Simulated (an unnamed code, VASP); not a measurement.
## One calculation of InSb, two programs

```xyz
2
Lattice="0.0000 3.3200 3.3200 3.3200 0.0000 3.3200 3.3200 3.3200 0.0000" Properties=species:S:1:pos:R:3 pbc="T T T"
In    0.0346    0.0346    0.0346
Sb    1.6600    1.6600    1.6600
```

Alike in both runs: task single point; functional HSE06; k mesh 4 × 4 × 4; occupations fermi-dirac, width 0.05 eV; no spin polarisation.

```csv
,VASP,unnamed code
version,VASP 6.6.1,unnamed-code development build
potentials or method,"VASP PAW PBE potentials, release 64 (In_d, Sb), cutoff 520 eV","plane waves, all-electron PAW datasets generated for the crystal"
```

VASP gave:

```
rms of the force components (eV/Å) : 0.214
```

Q: What did the unnamed code give for the same quantities?

A: rms of the force components (eV/Å): 0.216.

Atom by atom the forces differ by 0.002 eV/Å (rms over components). The unnamed code ran all-electron here, and VASP with PAW potentials. The unnamed code's warnings: filled band counts differ across k points, printed levels off.

The k mesh is coarse, so the values compare programs but aren't converged. Spin-orbit coupling is off throughout.

The command was `mpirun -np 1 vasp_std > vasp.out`.
